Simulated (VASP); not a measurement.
Si15SnC15 (a cell with a defect), 31 atoms in the cell. The cell holds a defect, 31 atoms: a = 7.586 Å, b = 7.586 Å, c = 7.586 Å, α = 109.47°, β = 109.47°, γ = 109.47°. 

| Item | Value |
| --- | --- |
| Program | VASP 6.6.1 |
| Task | single point |
| Functional | PBE |
| Potentials or basis | VASP PAW PBE potentials, release 64 (Si, Sn_d, C) |
| Cutoff | 520 eV |
| k mesh | 1 × 1 × 1 |
| Occupations | fermi-dirac, width 0.01 eV |
| Spin | no spin polarisation |
| Dipole correction | no |
| Charge | 2 |
| Further INCAR settings | LREAL = Auto; ALGO = Normal; EDIFF = 1e-06; NBANDS = 88; NELECT = 132.0 |

Potentials or basis: VASP PAW PBE potentials, release 64 (Si, Sn_d, C).

Launch:

```console
$ cat potpaw_PBE.64/Si/POTCAR potpaw_PBE.64/Sn_d/POTCAR potpaw_PBE.64/C/POTCAR > POTCAR
$ mpirun -np 1 vasp_gam > vasp.out
```

Hardware: 1 thread of Intel Xeon 8259CL, with other jobs on the host.

Q: Estimate the wall time of this run.

A: Wall time 2.7 min on 1 thread of Intel Xeon 8259CL (shared host), peak memory 0.4 GiB. Counts: scf iterations 15, k points 1.
